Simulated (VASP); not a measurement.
Br, 4 atoms in the cell. The structure is orthorhombic, space group Cmce (No. 64). Conventional cell: a = 7.101 Å, b = 4.255 Å, c = 8.753 Å, α = 90.00°, β = 90.00°, γ = 90.00°. Br (site symmetry m) has 3 Br at 2.35 to 3.17 Å within 3.2 Å. 

| Property | Result |
| --- | --- |
| Program | VASP 6.6.1 |
| Task | single point |
| Functional | r2SCAN |
| Potentials or basis | VASP PAW PBE potentials, release 64 (Br) |
| Cutoff | 520 eV |
| k mesh | 8 × 8 × 4 |
| Occupations | gaussian, width 0.02 eV |
| Spin | no spin polarisation |
| Dipole correction | no |
| Further INCAR settings | ALGO = Normal; EDIFF = 1e-06; NBANDS = 22 |

Potentials or basis: VASP PAW PBE potentials, release 64 (Br).

Run with:

```bash
$ cat potpaw_PBE.64/Br/POTCAR > POTCAR
$ cp INCAR.step1 INCAR
$ mpirun -np 1 vasp_std > vasp.out
$ cp INCAR.step2 INCAR
$ mpirun -np 1 vasp_std > vasp.out
```

Hardware: 1 thread of Intel Xeon 8259CL, with other jobs on the host.

**Question.** How long does it take, and how much memory?

**Answer.** It took 16 min on 1 thread of Intel Xeon 8259CL (shared host), peak memory 0.35 GiB. Counts: k points 63.
